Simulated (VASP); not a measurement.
# GaN in VASP: notebook

GaN is run at these levels: LDA; tasks: single point.

Everything below comes from runs of VASP 6.6.1. Logs are shortened: lines on timing, memory, paths and dates and some standing lists are left out, and cuts for length are marked.

**1. The cell of the first run**

The cell holds a slab with vacuum, 2 atoms: a = 3.039 Å, b = 3.039 Å, c = 28.000 Å, α = 90.00°, β = 90.00°, γ = 120.00°.

**2. Single point, LDA**

The input, INCAR:

```
  ALGO = Normal
  DIPOL = 0.5 0.5 0.500
  EDIFF = 1E-6
  ENCUT = 520
  GGA = CA
  GGA_COMPAT = F
  IDIPOL = 3
  ISIF = 2
  ISMEAR = 0
  LASPH = T
  LCHARG = F
  LDIPOL = T
  LREAL = F
  LWAVE = F
  NBANDS = 16
  NELM = 120
  NELMDL = -8
  PREC = Accurate
  SIGMA = 0.02
```

The input, KPOINTS:

```
k-points
0
Gamma
  12 12 1
```

The input, POSCAR:

```
GaN
1.0
    3.0390000000      0.0000000000      0.0000000000
   -1.5195000000      2.6318512021      0.0000000000
    0.0000000000      0.0000000000     28.0000000000
Ga N
1 1
Direct
    0.3333333333      0.6666666667      0.5127500000
    0.6666666667      0.3333333333      0.4872500000
```

Potentials or basis: VASP PAW LDA potentials, release 64 (Ga_d, N).

Launch:

```
cat potpaw_LDA.64/Ga_d/POTCAR potpaw_LDA.64/N/POTCAR > POTCAR
mpirun -np 1 vasp_std > vasp.out
```

OUTCAR:

```text
EDIFF = 1E-6
   ENCUT = 520
   GGA = CA
   ISIF = 2
   ISMEAR = 0
   LASPH = T
   LREAL = F
   NELM = 120
   NELMDL = -8
   PREC = Accurate

 ion  position               nearest neighbor table
   1  0.333  0.667  0.513-   2 1.89   2 1.89   2 1.89
   2  0.667  0.333  0.487-   1 1.89   1 1.89   1 1.89

  LATTYP: Found a hexagonal cell.
 ALAT       =     3.0390000000
 C/A-ratio  =     9.2135570911

  Lattice vectors:

 A1 = (   3.0390000000,   0.0000000000,   0.0000000000)
 A2 = (  -1.5195000000,   2.6318512021,   0.0000000000)
 A3 = (   0.0000000000,   0.0000000000,  28.0000000000)

Analysis of symmetry for initial positions (statically):
=====================================================================
 Subroutine PRICEL returns:
 Original cell was already a primitive cell.

 Routine SETGRP: Setting up the symmetry group for a
 hexagonal supercell.

 Subroutine GETGRP returns: Found  6 space group operations
 (whereof  6 operations were pure point group operations)
 out of a pool of 24 trial point group operations.

The static configuration has the point symmetry C_3v.

Analysis of symmetry for dynamics (positions and initial velocities):
=====================================================================
 Subroutine PRICEL returns:
 Original cell was already a primitive cell.

 Routine SETGRP: Setting up the symmetry group for a
 hexagonal supercell.

 Subroutine GETGRP returns: Found  6 space group operations
 (whereof  6 operations were pure point group operations)
 out of a pool of 24 trial point group operations.

The dynamic configuration has the point symmetry C_3v.

 Subroutine INISYM returns: Found  6 space group operations
 (whereof  6 operations are pure point group operations),
 and found     1 'primitive' translations

----------------------------------------------------------------------------------------

                                     Primitive cell

  volume of cell :     223.9495

  direct lattice vectors                    reciprocal lattice vectors
     3.039000000  0.000000000  0.000000000     0.329055610  0.189980345  0.000000000
    -1.519500000  2.631851202  0.000000000     0.000000000  0.379960690  0.000000000
     0.000000000  0.000000000 28.000000000     0.000000000  0.000000000  0.035714286

  length of vectors
     3.039000000  3.039000000 28.000000000     0.379960690  0.379960690  0.035714286

  position of ions in fractional coordinates (direct lattice)
     0.333333333  0.666666667  0.512750000
     0.666666667  0.333333333  0.487250000

  ion indices of the primitive-cell ions
   primitive index   ion index
                 1           1
                 2           2

----------------------------------------------------------------------------------------

 KPOINTS: k-points

Automatic generation of k-mesh.
 Grid dimensions read from file:
 generate k-points for:   12   12    1

 Generating k-lattice:

  Cartesian coordinates                     Fractional coordinates (reciprocal lattice)
     0.027421301  0.015831695  0.000000000     0.083333333 -0.000000000  0.000000000
     0.000000000  0.031663391  0.000000000     0.000000000  0.083333333  0.000000000
     0.000000000  0.000000000  0.035714286     0.000000000  0.000000000  1.000000000

  Length of vectors
     0.031663391  0.031663391  0.035714286

  Shift w.r.t. Gamma in fractional coordinates (k-lattice)
     0.000000000  0.000000000  0.000000000

 Subroutine IBZKPT returns following result:
 ===========================================

 Found     19 irreducible k-points:

 Following reciprocal coordinates:
            Coordinates               Weight
  0.000000  0.000000  0.000000      1.000000
  0.083333  0.000000  0.000000      6.000000
  0.166667  0.000000  0.000000      6.000000
  0.250000 -0.000000  0.000000      6.000000
  0.333333  0.000000  0.000000      6.000000
  0.416667  0.000000  0.000000      6.000000
[... 11 lines left out ...]
  0.333333  0.250000  0.000000     12.000000
  0.333333  0.333333  0.000000      2.000000
   k-points           NKPTS =     19   k-points in BZ     NKDIM =     19   number of bands    NBANDS=     16
   number of dos      NEDOS =    301   number of ions     NIONS =      2
   total plane-waves  NPLWV = 120960
   dimension x,y,z NGX =    24 NGY =   24 NGZ =  210
   dimension x,y,z NGXF=    48 NGYF=   48 NGZF=  420
   ions per type =               1   1
   NGX,Y,Z   is equivalent  to a cutoff of  13.13, 13.13, 12.47 a.u.
   NGXF,Y,Z  is equivalent  to a cutoff of  26.26, 26.26, 24.94 a.u.
 SYSTEM =  unknown system
   PREC   = accura    normal or accurate (medium, high low for compatibility)
   ISTART =      0    job   : 0-new  1-cont  2-samecut
   ICHARG =      2    charge: 1-file 2-atom 10-const
   ISPIN  =      1    spin polarized calculation?
   LNONCOLLINEAR =      F non collinear calculations
   LSORBIT =      F    spin-orbit coupling
   LASPH  =      T    aspherical Exc in radial PAW
   ENCUT  =  520.0 eV  38.22 Ry    6.18 a.u.   5.65  5.65 52.06*2*pi/ulx,y,z
   NELM   =    120;   NELMIN=  2; NELMDL= -8     # of ELM steps
   EDIFF  = 0.1E-05   stopping-criterion for ELM
   LREAL  =      F    real-space projection
   EDIFFG = 0.1E-04   stopping-criterion for IOM
   NSW    =      0    number of steps for IOM
   IBRION =     -1    ionic relax: 0-MD 1-quasi-New 2-CG
   NFREE  =      0    steps in history (QN), initial steepest desc. (CG)
   ISIF   =      2    stress and relaxation
   ISYM   =      2    0-nonsym 1-usesym 2-fastsym
   POTIM  = 0.5000    time-step for ionic-motion
   TEBEG  =    0.0;   TEEND  =   0.0 temperature during run
   PSTRESS=    0.0 pullay stress
   NELECT =      18.0000    total number of electrons
   NUPDOWN=      -1.0000    fix difference up-down
   EMIN   =  10.00;   EMAX   =-10.00  energy-range for DOS
   EFERMI =   0.00;   METHOD = LEGACY
   ISMEAR =     0;   SIGMA  =   0.02  broadening in eV -4-tet -1-fermi 0-gaus
   EFERMI_NEDOS =   21; number of points for ismear=-14 and -15
   IALGO  =     38    algorithm
   IMIX   =      4    mixing-type and parameters
     AMIX     =   0.40;   BMIX     =  1.00
     AMIX_MAG =   1.60;   BMIX_MAG =  1.00
  volume/ion in A,a.u.               =     111.97       755.64
  Fermi-wavevector in a.u.,A,eV,Ry     =   0.706506  1.335102  6.791351  0.499150
  Thomas-Fermi vector in A             =   1.792304
   LORBIT       =      0    0 simple, 1 ext, 2 COOP (PROOUT), +10 PAW based schemes
   GGA     = CA    functional components
   LHFCALC =     F    Hartree Fock is set to
   AEXX    =    0.0000 exact exchange contribution
   IVDW    =     0    specifies the selected vdW correction
   LEPSILON=     F    determine dielectric tensor
   LRPA    =     F    only Hartree local field effects (RPA)
 non-spin polarized calculation
 Gauss-broadening in eV      SIGMA  =   0.02
  energy-cutoff  :      520.00
  volume of cell :      223.95
 maximum number of plane-waves:      6065
 NGX is ok and might be reduce to    24
   NGX = 11   NGY = 11   NGZ =105

 dipolmoment           0.000000      0.000000      0.000000 electrons x Angstroem

 number of electron      17.9999988 magnetization

 dipolmoment           0.000000      0.000000     -0.158202 electrons x Angstroem

 Free energy of the ion-electron system (eV)
  ---------------------------------------------------
  ext. energy  EPLUGINS =         0.00000000
  ---------------------------------------------------
  free energy    TOTEN  =       -11.73958220 eV

  energy without entropy =      -11.73958220  energy(sigma->0) =      -11.73958220

 E-fermi :  -3.9863     XC(G=0):  -1.7856

 val. band max:       -4.1253036687   @ k =   0.0000   0.0000   0.0000
 cond. band min:      -3.4948170155   @ k =   0.0000   0.0000   0.0000
 fundamental gap:      0.6304866532
 Fermi energy:        -3.9863147610

 k-point     1 :       0.0000    0.0000    0.0000
  band No.  band energies     occupation
      1     -19.6408      2.00000
      2     -18.1028      2.00000
      3     -18.1028      2.00000
      4     -17.8622      2.00000
      5     -17.8622      2.00000
      6     -17.5695      2.00000
[... 8 lines left out ...]
     15       2.5685      0.00000
     16       2.7762      0.00000

 k-point     2 :       0.0833    0.0000    0.0000
  band No.  band energies     occupation
      1     -19.5922      2.00000
      2     -18.1076      2.00000
      3     -18.0902      2.00000
      4     -17.8724      2.00000
      5     -17.8591      2.00000
      6     -17.5090      2.00000
[... 8 lines left out ...]
     15       2.7131      0.00000
     16       2.9523      0.00000

 k-point     3 :       0.1667    0.0000    0.0000
  band No.  band energies     occupation
      1     -19.4762      2.00000
      2     -18.1054      2.00000
      3     -18.0601      2.00000
      4     -17.8953      2.00000
      5     -17.8457      2.00000
      6     -17.3244      2.00000
[... 8 lines left out ...]
     15       3.0682      0.00000
     16       3.4520      0.00000

 k-point     4 :       0.2500   -0.0000    0.0000
  band No.  band energies     occupation
      1     -19.3622      2.00000
      2     -18.0823      2.00000
      3     -18.0315      2.00000
      4     -17.9162      2.00000
      5     -17.8132      2.00000
      6     -16.9891      2.00000
[... 8 lines left out ...]
     15       3.2139      0.00000
     16       4.0378      0.00000
[... 229 lines left out ...]
 k-point    17 :       0.2500    0.2500    0.0000
  band No.  band energies     occupation
      1     -19.2443      2.00000
      2     -18.0652      2.00000
      3     -17.9885      2.00000
      4     -17.9255      2.00000
      5     -17.7742      2.00000
      6     -15.7621      2.00000
[... 8 lines left out ...]
     15       4.7652      0.00000
     16       5.7624      0.00000

 k-point    18 :       0.3333    0.2500    0.0000
  band No.  band energies     occupation
      1     -19.2333      2.00000
      2     -18.0713      2.00000
      3     -17.9751      2.00000
      4     -17.9125      2.00000
      5     -17.7843      2.00000
      6     -15.4078      2.00000
[... 8 lines left out ...]
     15       6.0725      0.00000
     16       6.1301      0.00000

 k-point    19 :       0.3333    0.3333    0.0000
  band No.  band energies     occupation
      1     -19.2263      2.00000
      2     -18.0776      2.00000
      3     -17.9506      2.00000
      4     -17.9183      2.00000
      5     -17.8018      2.00000
      6     -15.2690      2.00000
[... 8 lines left out ...]
     15       6.5106      0.00000
     16       6.6343      0.00000

------------------------ aborting loop because EDIFF is reached ----------------------------------------

 vacuum level on the upper side and lower side of the slab       (xc-potential included)        -1.763         1.748

  FORCE on cell =-STRESS in cart. coord.  units (eV):
  Direction    XX          YY          ZZ          XY          YZ          ZX
  --------------------------------------------------------------------------------------
  -------------------------------------------------------------------------------------
  Total        1.4471608      1.4471608     -2.4796050      0.0000000      0.0000000     -0.0000000
  in kB       10.3532648     10.3532648    -17.7395670      0.0000000      0.0000000     -0.0000000
  external PRESSURE =       0.9889875 kB  Pullay stress =       0.0000000 kB

 VOLUME and BASIS-vectors are now :
 -----------------------------------------------------------------------------
  energy-cutoff  :      520.00
  volume of cell :      223.95
      direct lattice vectors                 reciprocal lattice vectors
     3.039000000  0.000000000  0.000000000     0.329055610  0.189980345  0.000000000
    -1.519500000  2.631851202  0.000000000     0.000000000  0.379960690  0.000000000
     0.000000000  0.000000000 28.000000000     0.000000000  0.000000000  0.035714286

 POSITION                                       TOTAL-FORCE (eV/Angst)
 -----------------------------------------------------------------------------------
     -0.00000      1.75457     14.35700        -0.000000     -0.000000     -3.464359
      1.51950      0.87728     13.64300         0.000000      0.000000      3.464359
 -----------------------------------------------------------------------------------
    total drift:                               -0.000000      0.000001     -0.000859

  FREE ENERGIE OF THE ION-ELECTRON SYSTEM (eV)
  ---------------------------------------------------
  free  energy   TOTEN  =       -11.7395822036 eV

  energy  without entropy=      -11.7395822036  energy(sigma->0) =      -11.73958220

 vacuum level on the upper side and lower side of the slab        -0.738         2.842
```

It took 2.9 min on 1 thread of Intel Xeon 8481C, shared host; peak memory 0.29 GiB.

Results:

```
Free energy            : -11.7396 eV
Largest force          : 3.464 eV/Å
Band gap on the k mesh : 0.63 eV
```

Forces on the atoms (eV/Å):
```
Ga   0.000  0.000 -3.464
N    0.000  0.000  3.464
```

Levels at points of the mesh, in eV from the valence-band top:
```tsv
k point	band 6	band 7	band 8	band 9	band 10	band 11	band 12	band 13
(0.00, 0.00, 0.00)	-13.44	-4.63	0.00	0.00	0.63	3.29	3.77	4.67
(0.50, 0.00, 0.00)	-11.61	-6.31	-1.60	-1.58	1.73	4.51	7.79	8.45
```

Caveat: semilocal functionals underestimate gaps, and a narrow one can read as zero.

**3. Single point, LDA**

This run uses another cell than the first one.

The input, INCAR:

```
  ALGO = Normal
  DIPOL = 0.5 0.5 0.500
  EDIFF = 1E-6
  ENCUT = 520
  GGA_COMPAT = False
  IDIPOL = 3
  ISIF = 2
  ISMEAR = 0
  LASPH = True
  LCHARG = False
  LDIPOL = True
  LREAL = False
  LWAVE = False
  NBANDS = 16
  NELM = 120
  NELMDL = -8
  PREC = Accurate
  SIGMA = 0.02
```

KPOINTS is that of step 2.

The input, POSCAR:

```
GaN
1.0
    3.2820000000      0.0000000000      0.0000000000
   -1.6410000000      2.8422953752      0.0000000000
    0.0000000000      0.0000000000     28.0000000000
Ga N
1 1
Direct
    0.3333333333      0.6666666667      0.5178571429
    0.6666666667      0.3333333333      0.4821428571
```

Potentials or basis: VASP PAW LDA potentials, release 64 (Ga_d, N).

Launch:

```
cat potpaw_LDA.64/Ga_d/POTCAR potpaw_LDA.64/N/POTCAR > POTCAR
mpirun -np 1 vasp_std > vasp.out
```

Run time: 94 s. Hardware: 1 thread of Intel Xeon (Emerald Rapids), shared host; peak memory 0.3 GiB.

Results (log left out):

* Free energy: -10.1707 eV
* Largest force: 5.440 eV/Å
* Band gap on the k mesh: 0.08 eV

Forces on the atoms (eV/Å):
```
Ga   0.000  0.000 -5.440
N    0.000  0.000  5.440
```

Levels at points of the mesh, in eV from the valence-band top:
| k point | band 5 | band 6 | band 7 | band 8 | band 9 | band 10 | band 11 | band 12 | band 13 | band 14 |
| --- | --- | --- | --- | --- | --- | --- | --- | --- | --- | --- |
| (0.00, 0.00, 0.00) | -14.22 | -13.34 | -4.95 | 0.00 | 0.00 | 0.08 | 2.80 | 3.46 | 4.17 | 5.10 |
| (0.50, 0.00, 0.00) | -14.11 | -11.73 | -5.26 | -1.87 | -1.01 | 0.56 | 3.17 | 6.47 | 7.38 | 7.95 |

Caveat: semilocal functionals underestimate gaps, and a narrow one can read as zero.

**4. Single point, LDA**

This run uses another cell than the first one.

The input, INCAR:

```
PREC     = Accurate       # precision mode
ENCUT    = 520            # plane-wave cutoff, eV
EDIFF    = 1E-6           # SCF threshold, eV
ISMEAR   = 0              # smearing method
SIGMA    = 0.02           # smearing width, eV
LREAL    = F              # projectors in reciprocal space
LASPH    = T              # aspherical terms in the spheres
NELM     = 120            # most SCF steps
ALGO     = Normal         # electronic algorithm
ISIF     = 2              # what is computed and relaxed
LWAVE    = F              # write WAVECAR
LCHARG   = F              # write CHGCAR
LDIPOL   = T            
IDIPOL   = 3            
DIPOL    = 0.5 0.5 0.500
NBANDS   = 16             # bands
GGA_COMPAT= F            
NELMDL   = -8
```

The input, KPOINTS:

```
Automatic mesh
0
Gamma
  12 12 1
```

The input, POSCAR:

```
GaN
1.0
    2.9780000000      0.0000000000      0.0000000000
   -1.4890000000      2.5790236525      0.0000000000
    0.0000000000      0.0000000000     28.0000000000
Ga N
1 1
Direct
    0.3333333333      0.6666666667      0.5101964286
    0.6666666667      0.3333333333      0.4898035714
```

Launch:

```
cat potpaw_LDA.64/Ga_d/POTCAR potpaw_LDA.64/N/POTCAR > POTCAR
mpirun -np 1 vasp_std > vasp.out
```

It took 2.5 min on 1 thread of Intel Xeon (Emerald Rapids), shared host; peak memory 0.29 GiB.

It converged, with:

| Property | Result |
| --- | --- |
| Free energy | -12.0163 eV |
| Largest force | 2.098 eV/Å |
| Band gap on the k mesh | 1.05 eV |

Forces in eV/Å, atoms in the order of the input:
```
Ga   0.000  0.000 -2.098
N    0.000  0.000  2.098
```

Levels at points of the mesh, in eV from the valence-band top:
```
           k point  band 7  band 8  band 9  band 10  band 11  band 12
(0.00, 0.00, 0.00)   -4.45    0.00    0.00     1.05     3.54     4.01
(0.50, 0.00, 0.00)   -6.74   -1.89   -1.41     2.42     5.21     8.22
```

**5. Single point, LDA**

This run uses another cell than the first one.

The input, INCAR:

```
SYSTEM = GaN
  PREC = Accurate
  ENCUT = 520
  EDIFF = 1E-6
  ISMEAR = 0
  SIGMA = 0.02
  LREAL = .False.
  LASPH = .True.
  NELM = 120
  ALGO = Normal
  ISIF = 2
  LWAVE = .False.
  LCHARG = .False.
  LDIPOL = .True.
  IDIPOL = 3
  DIPOL = 0.5 0.5 0.500
  NBANDS = 16
  GGA_COMPAT = .False.
  NELMDL = -8
```

The input, KPOINTS:

```
Automatic mesh
0
Gamma
  12 12 1
  0 0 0
```

The input, POSCAR:

```
GaN
1.0
    2.9780000000      0.0000000000      0.0000000000
   -1.4890000000      2.5790236525      0.0000000000
    0.0000000000      0.0000000000     28.0000000000
Ga N
1 1
Direct
    0.3333333333      0.6666666667      0.5178571429
    0.6666666667      0.3333333333      0.4821428571
```

Launch:

```
cat potpaw_LDA.64/Ga_d/POTCAR potpaw_LDA.64/N/POTCAR > POTCAR
mpirun -np 1 vasp_std > vasp.out
```

Run time: 3.6 min. Hardware: 1 thread of Intel Xeon 8481C, shared host; peak memory 0.29 GiB.

The run converged. Its results:

```
Free energy            : -10.4799 eV
Largest force          : 4.559 eV/Å
Band gap on the k mesh : zero (bands 9 and 10 overlap by 0.32 eV)
```

Forces in eV/Å, atoms in the order of the input:
```
Ga   0.000  0.000 -4.559
N    0.000  0.000  4.559
```

Levels at points of the mesh, in eV from the Fermi level:
```tsv
k point	band 6	band 7	band 8	band 9	band 10	band 11	band 12	band 13
(0.00, 0.00, 0.00)	-14.08	-5.72	-0.33	0.33	0.33	3.05	3.92	4.72
(0.50, 0.00, 0.00)	-11.84	-5.98	-2.21	-1.00	0.67	3.48	7.81	8.19
```

(Part 1 of 2 ends here.)

The gap in the log of VASP goes by the Fermi energy; the results here count the filled bands.